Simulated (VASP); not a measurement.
# AlGaN2 (Pmm2) in VASP: a series of runs, part 2 of 2

VASP 6.6.1. The steps go on from the part before.

### 5 Single point, LDA

This run uses another cell than the first one, of 10.74 Å³/atom.

Input file INCAR:

```
PREC     = Accurate       # precision mode
ENCUT    = 520            # plane-wave cutoff, eV
EDIFF    = 1E-6           # SCF threshold, eV
ISMEAR   = 0              # smearing method
SIGMA    = 0.02           # smearing width, eV
LREAL    = False          # projectors in reciprocal space
LASPH    = True           # aspherical terms in the spheres
NELM     = 100            # most SCF steps
ALGO     = Normal         # electronic algorithm
ISIF     = 2              # what is computed and relaxed
LWAVE    = False          # write WAVECAR
LCHARG   = False          # write CHGCAR
NBANDS   = 21             # bands
```

Input file KPOINTS:

```
regular mesh
0
Gamma
  8 8 6
```

Input file POSCAR:

```
AlGaN2
1.0
    3.1775921963      0.0000000000      0.0000000000
    0.0000000000      3.1224507741      0.0000000000
    0.0000000000      0.0000000000      4.3282169515
Al Ga N
1 1 2
Direct
    0.5000000000      0.5000000000      0.4987821913
    0.0000000000      0.0000000000     -0.0014399504
    0.5000000000      0.0000000000      0.7410152348
    0.0000000000      0.5000000000      0.2616425243
```

On the command line:

```sh
$ cat potpaw_LDA.64/Al/POTCAR potpaw_LDA.64/Ga_d/POTCAR potpaw_LDA.64/N/POTCAR > POTCAR
$ mpirun -np 1 vasp_std > vasp.out
```

Run time: 90 s. Hardware: 1 thread of Intel Xeon 8259CL, shared host; peak memory 0.2 GiB.

Results (log left out):

| Item | Value |
| --- | --- |
| Free energy | -30.3020 eV |
| Pressure | -1.1 GPa |
| Largest force | 0.033 eV/Å |
| Band gap on the k mesh | 2.95 eV |

Forces in eV/Å, atoms in the order of the input:
```
Al   0.000  0.000 -0.004
Ga   0.000  0.000 -0.004
N    0.000  0.000 -0.025
N    0.000  0.000  0.033
```

Stress tensor (GPa, compression positive):
```
-5.06  0.00  0.00
 0.00  0.88  0.00
 0.00  0.00  0.83
```

Levels at points of the mesh, in eV from the valence-band top:
```csv
k point,band 10,band 11,band 12,band 13,band 14,band 15,band 16,band 17
"(0.00, 0.00, 0.00)",-2.42,-0.20,-0.13,0.00,2.95,3.36,7.25,10.99
"(0.50, 0.00, 0.00)",-2.99,-2.88,-1.06,-0.78,7.06,7.15,7.87,8.34
"(0.00, 0.50, 0.00)",-2.92,-2.82,-1.18,-0.94,7.03,7.03,7.68,8.10
"(0.50, 0.50, 0.00)",-2.30,-2.29,-2.28,-2.27,3.25,3.27,6.42,8.74
"(0.00, 0.00, 0.50)",-1.81,-1.62,-1.24,-1.03,5.25,5.44,7.85,8.97
"(0.50, 0.00, 0.50)",-1.03,-0.83,-0.64,-0.52,5.30,6.62,9.09,9.40
"(0.00, 0.50, 0.50)",-1.16,-0.86,-0.80,-0.55,5.12,6.47,9.11,9.40
"(0.50, 0.50, 0.50)",-4.12,-3.37,-3.36,-3.36,6.23,6.28,8.92,10.73
```

Caveat: the stress differs along the axes, from -5 to 1 GPa.

### 6 Single point, LDA (uniaxial strain along a: +4.0 %, then relaxed in part)

Input file INCAR:

```
SYSTEM = AlGaN2
  PREC = Accurate
  ENCUT = 520
  EDIFF = 1E-7
  ISMEAR = 0
  SIGMA = 0.02
  LREAL = .FALSE.
  LASPH = .TRUE.
  NELM = 60
  ALGO = Normal
  ISIF = 2
  LWAVE = .FALSE.
  LCHARG = .FALSE.
  GGA = CA
  NBANDS = 21
```

Input file KPOINTS:

```
regular mesh
0
G
  8 8 6
  0 0 0
```

Input file POSCAR:

```
AlGaN2
1.0
    3.2398979256      0.0000000000      0.0000000000
    0.0000000000      3.1303916011      0.0000000000
    0.0000000000      0.0000000000      4.2688302265
Al Ga N
1 1 2
Direct
    0.5000000000      0.5000000000      0.4975880232
    0.0000000000      0.0000000000     -0.0027971979
    0.5000000000      0.0000000000      0.7418833723
    0.0000000000      0.5000000000      0.2633258024
```

Potentials or basis: VASP PAW LDA potentials, release 64 (Al, Ga_d, N).

On the command line:

```sh
$ cat potpaw_LDA.64/Al/POTCAR potpaw_LDA.64/Ga_d/POTCAR potpaw_LDA.64/N/POTCAR > POTCAR
$ mpirun -np 1 vasp_std > vasp.out
```

OUTCAR:

```text
SYSTEM = AlGaN2
   PREC = Accurate
   ENCUT = 520
   EDIFF = 1E-7
   ISMEAR = 0
   LREAL = .FALSE.
   LASPH = .TRUE.
   NELM = 60
   ISIF = 2
   GGA = CA

 ion  position               nearest neighbor table
   1  0.500  0.500  0.498-   3 1.88   3 1.88   4 1.90   4 1.90   2 3.10   2 3.10   2 3.10   2 3.10
                             2 3.10   2 3.10   2 3.10   2 3.10
   2  0.000  0.000  0.997-   4 1.93   4 1.93   3 1.95   3 1.95   1 3.10   1 3.10   1 3.10   1 3.10
                             1 3.10   1 3.10   1 3.10   1 3.10
   3  0.500  0.000  0.742-   1 1.88   1 1.88   2 1.95   2 1.95
   4  0.000  0.500  0.263-   1 1.90   1 1.90   2 1.93   2 1.93

  LATTYP: Found a simple orthorhombic cell.
 ALAT       =     3.1303916011
 B/A-ratio  =     1.0349816695
 C/A-ratio  =     1.3636729108

  Lattice vectors:

 A1 = (   0.0000000000,  -3.1303916011,   0.0000000000)
 A2 = (   3.2398979256,   0.0000000000,   0.0000000000)
 A3 = (   0.0000000000,   0.0000000000,   4.2688302265)

Analysis of symmetry for initial positions (statically):
=====================================================================
 Subroutine PRICEL returns:
 Original cell was already a primitive cell.

 Routine SETGRP: Setting up the symmetry group for a
 simple orthorhombic supercell.

 Subroutine GETGRP returns: Found  4 space group operations
 (whereof  4 operations were pure point group operations)
 out of a pool of  8 trial point group operations.

The static configuration has the point symmetry C_2v.

Analysis of symmetry for dynamics (positions and initial velocities):
=====================================================================
 Subroutine PRICEL returns:
 Original cell was already a primitive cell.

 Routine SETGRP: Setting up the symmetry group for a
 simple orthorhombic supercell.

 Subroutine GETGRP returns: Found  4 space group operations
 (whereof  4 operations were pure point group operations)
 out of a pool of  8 trial point group operations.

The dynamic configuration has the point symmetry C_2v.

 Subroutine INISYM returns: Found  4 space group operations
 (whereof  4 operations are pure point group operations),
 and found     1 'primitive' translations

----------------------------------------------------------------------------------------

                                     Primitive cell

  volume of cell :      43.2951

  direct lattice vectors                    reciprocal lattice vectors
     3.239897926  0.000000000  0.000000000     0.308651699  0.000000000  0.000000000
     0.000000000  3.130391601  0.000000000     0.000000000  0.319448851  0.000000000
     0.000000000  0.000000000  4.268830227     0.000000000  0.000000000  0.234256212

  length of vectors
     3.239897926  3.130391601  4.268830227     0.308651699  0.319448851  0.234256212

  position of ions in fractional coordinates (direct lattice)
     0.500000000  0.500000000  0.497588023
     0.000000000  0.000000000  0.997202802
     0.500000000  0.000000000  0.741883372
     0.000000000  0.500000000  0.263325802

  ion indices of the primitive-cell ions
   primitive index   ion index
                 1           1
                 2           2
                 3           3
                 4           4

[... 25 lines left out ...]

 Following reciprocal coordinates:
            Coordinates               Weight
  0.000000  0.000000  0.000000      1.000000
  0.125000  0.000000  0.000000      2.000000
  0.250000  0.000000  0.000000      2.000000
  0.375000  0.000000  0.000000      2.000000
  0.500000  0.000000  0.000000      1.000000
  0.000000  0.125000  0.000000      2.000000
[... 16 lines left out ...]
  0.250000  0.500000  0.000000      2.000000
  0.375000  0.500000  0.000000      2.000000
 [... further k-points ...]
   k-points           NKPTS =    100   k-points in BZ     NKDIM =    100   number of bands    NBANDS=     21
   number of dos      NEDOS =    301   number of ions     NIONS =      4
   total plane-waves  NPLWV =  18432
   dimension x,y,z NGX =    24 NGY =   24 NGZ =   32
   dimension x,y,z NGXF=    48 NGYF=   48 NGZF=   64
   ions per type =               1   1   2
   NGX,Y,Z   is equivalent  to a cutoff of  12.31, 12.75, 12.46 a.u.
   NGXF,Y,Z  is equivalent  to a cutoff of  24.63, 25.49, 24.92 a.u.
 SYSTEM =  AlGaN2
   PREC   = accura    normal or accurate (medium, high low for compatibility)
   ISTART =      0    job   : 0-new  1-cont  2-samecut
   ICHARG =      2    charge: 1-file 2-atom 10-const
   ISPIN  =      1    spin polarized calculation?
   LNONCOLLINEAR =      F non collinear calculations
   LSORBIT =      F    spin-orbit coupling
   LASPH  =      T    aspherical Exc in radial PAW
   ENCUT  =  520.0 eV  38.22 Ry    6.18 a.u.   6.02  5.82  7.94*2*pi/ulx,y,z
   NELM   =     60;   NELMIN=  2; NELMDL= -5     # of ELM steps
   EDIFF  = 0.1E-06   stopping-criterion for ELM
   LREAL  =      F    real-space projection
   EDIFFG = 0.1E-05   stopping-criterion for IOM
   NSW    =      0    number of steps for IOM
   IBRION =     -1    ionic relax: 0-MD 1-quasi-New 2-CG
   NFREE  =      0    steps in history (QN), initial steepest desc. (CG)
   ISIF   =      2    stress and relaxation
   ISYM   =      2    0-nonsym 1-usesym 2-fastsym
   POTIM  = 0.5000    time-step for ionic-motion
   TEBEG  =    0.0;   TEEND  =   0.0 temperature during run
   PSTRESS=    0.0 pullay stress
   NELECT =      26.0000    total number of electrons
   NUPDOWN=      -1.0000    fix difference up-down
   EMIN   =  10.00;   EMAX   =-10.00  energy-range for DOS
   EFERMI =   0.00;   METHOD = LEGACY
   ISMEAR =     0;   SIGMA  =   0.02  broadening in eV -4-tet -1-fermi 0-gaus
   EFERMI_NEDOS =   21; number of points for ismear=-14 and -15
   IALGO  =     38    algorithm
   IMIX   =      4    mixing-type and parameters
     AMIX     =   0.40;   BMIX     =  1.00
     AMIX_MAG =   1.60;   BMIX_MAG =  1.00
  volume/ion in A,a.u.               =      10.82        73.04
  Fermi-wavevector in a.u.,A,eV,Ry     =   1.381189  2.610068 25.955589  1.907682
  Thomas-Fermi vector in A             =   2.505996
   LORBIT       =      0    0 simple, 1 ext, 2 COOP (PROOUT), +10 PAW based schemes
   GGA     = CA    functional components
   LHFCALC =     F    Hartree Fock is set to
   AEXX    =    0.0000 exact exchange contribution
   IVDW    =     0    specifies the selected vdW correction
   LEPSILON=     F    determine dielectric tensor
   LRPA    =     F    only Hartree local field effects (RPA)
 non-spin polarized calculation
 Gauss-broadening in eV      SIGMA  =   0.02
  energy-cutoff  :      520.00
  volume of cell :       43.30
 maximum number of plane-waves:      1184
   NGX = 13   NGY = 11   NGZ = 15

 number of electron      26.0000003 magnetization

 Free energy of the ion-electron system (eV)
  ---------------------------------------------------
  ext. energy  EPLUGINS =         0.00000000
  ---------------------------------------------------
  free energy    TOTEN  =       -30.25946897 eV

  energy without entropy =      -30.25946897  energy(sigma->0) =      -30.25946897

 E-fermi :   5.6443     XC(G=0): -11.7647

 val. band max:        5.5409191981   @ k =   0.0000   0.0000   0.0000
 cond. band min:       8.3688618348   @ k =   0.0000   0.0000   0.0000
 fundamental gap:      2.8279426368
 Fermi energy:         5.6442928593

 k-point     1 :       0.0000    0.0000    0.0000
  band No.  band energies     occupation
      1      -9.9384      2.00000
      2      -8.5755      2.00000
      3      -7.6321      2.00000
      4      -7.6278      2.00000
      5      -7.5838      2.00000
      6      -7.4064      2.00000
[... 565 lines left out ...]
     20      19.0637      0.00000
     21      19.1830      0.00000

 [... further k-points ...]

------------------------ aborting loop because EDIFF is reached ----------------------------------------

  FORCE on cell =-STRESS in cart. coord.  units (eV):
  Direction    XX          YY          ZZ          XY          YZ          ZX
  --------------------------------------------------------------------------------------
  -------------------------------------------------------------------------------------
  Total       -2.8117527      0.2427504      0.2097351      0.0000000      0.0000000      0.0000000
  in kB     -104.0516136      8.9832112      7.7614503      0.0000000      0.0000000      0.0000000
  external PRESSURE =     -29.1023173 kB  Pullay stress =       0.0000000 kB

 VOLUME and BASIS-vectors are now :
 -----------------------------------------------------------------------------
  energy-cutoff  :      520.00
  volume of cell :       43.30
      direct lattice vectors                 reciprocal lattice vectors
     3.239897926  0.000000000  0.000000000     0.308651699  0.000000000  0.000000000
     0.000000000  3.130391601  0.000000000     0.000000000  0.319448851  0.000000000
     0.000000000  0.000000000  4.268830227     0.000000000  0.000000000  0.234256212

 POSITION                                       TOTAL-FORCE (eV/Angst)
 -----------------------------------------------------------------------------------
      1.61995      1.56520      2.12412         0.000000      0.000000     -0.008597
      0.00000      0.00000      4.25689         0.000000      0.000000     -0.007358
      1.61995      0.00000      3.16697         0.000000      0.000000     -0.020038
      0.00000      1.56520      1.12409         0.000000      0.000000      0.035993
 -----------------------------------------------------------------------------------
    total drift:                                0.000000      0.000000      0.000581

  FREE ENERGIE OF THE ION-ELECTRON SYSTEM (eV)
  ---------------------------------------------------
  free  energy   TOTEN  =       -30.2594689714 eV

  energy  without entropy=      -30.2594689714  energy(sigma->0) =      -30.25946897
```

OSZICAR:

```text
N       E                     dE             d eps       ncg     rms          rms(c)
DAV:   1     0.166507420248E+03    0.16651E+03   -0.12926E+04  4730   0.183E+03
DAV:   2    -0.153140700403E+02   -0.18182E+03   -0.16968E+03  4541   0.400E+02
DAV:   3    -0.344797208950E+02   -0.19166E+02   -0.18939E+02  5012   0.104E+02
DAV:   4    -0.349429549520E+02   -0.46323E+00   -0.46262E+00  4932   0.171E+01
DAV:   5    -0.349514497268E+02   -0.84948E-02   -0.84931E-02  4957   0.224E+00    0.115E+01
DAV:   6    -0.303418458900E+02    0.46096E+01   -0.14667E+01  6522   0.520E+01    0.396E+00
DAV:   7    -0.303229681706E+02    0.18878E-01   -0.92991E-01  4485   0.764E+00    0.265E+00
DAV:   8    -0.302720944070E+02    0.50874E-01   -0.20306E-01  5216   0.410E+00    0.102E+00
DAV:   9    -0.302592098047E+02    0.12885E-01   -0.39765E-02  5645   0.291E+00    0.361E-01
DAV:  10    -0.302595385199E+02   -0.32872E-03   -0.59786E-03  4888   0.514E-01    0.108E-01
DAV:  11    -0.302594777779E+02    0.60742E-04   -0.21043E-04  5314   0.118E-01    0.366E-02
DAV:  12    -0.302594685114E+02    0.92665E-05   -0.39397E-05  5321   0.825E-02    0.102E-02
DAV:  13    -0.302594689912E+02   -0.47981E-06   -0.33205E-06  4894   0.118E-02    0.160E-03
DAV:  14    -0.302594689714E+02    0.19777E-07   -0.10692E-07  2919   0.273E-03
   1 F= -.30259469E+02 E0= -.30259469E+02  d E =-.734215E-16
```

Run time: 80 s. Hardware: 1 thread of Intel Xeon 8259CL, shared host; peak memory 0.2 GiB.

Results:

| Property | Result |
| --- | --- |
| Free energy | -30.2595 eV |
| Pressure | -2.9 GPa |
| Largest force | 0.036 eV/Å |
| Band gap on the k mesh | 2.83 eV |

Forces in eV/Å, atoms in the order of the input:
```
Al   0.000  0.000 -0.009
Ga   0.000  0.000 -0.007
N    0.000  0.000 -0.020
N    0.000  0.000  0.036
```

Caveat: the cell differs from its parent crystal (uniaxial strain along a: +4.0 %, then relaxed in part); the stress differs along the axes, from -10 to 1 GPa. A k mesh can miss the band edges.

### 7 The runs side by side

```tsv
cell	gap on the mesh (eV)	pressure (GPa)	largest force (eV/Å)
a = 3.053, b = 3.109, c = 4.437 Å, 4 atoms, atomic positions A	3.02	3.1	0.04
a = 3.178, b = 3.122, c = 4.328 Å, 4 atoms, atomic positions B	2.95	-1.1	0.03
a = 3.178, b = 3.100, c = 4.362 Å, 4 atoms, atomic positions C	2.94	-1.0	0.27
a = 3.240, b = 3.130, c = 4.269 Å, 4 atoms, atomic positions D	2.83	-2.9	0.04
```

Alike in all rows: task single point; level LDA; potentials or basis VASP PAW LDA potentials, release 64 (Al, Ga_d, N); no spin polarisation; k mesh 8 × 8 × 6; cutoff (eV) 520; smearing gaussian 0.02 eV.

Caveats: the stress differs along the axes, from 1 to 7 GPa (at least some runs); the stress differs along the axes, from -5 to 1 GPa (at least some runs); the stress differs along the axes, from -7 to 4 GPa (at least some runs); the stress differs along the axes, from -10 to 1 GPa (at least some runs).

Total energies depend on the potentials used, so only differences within one code and one set of settings carry meaning.
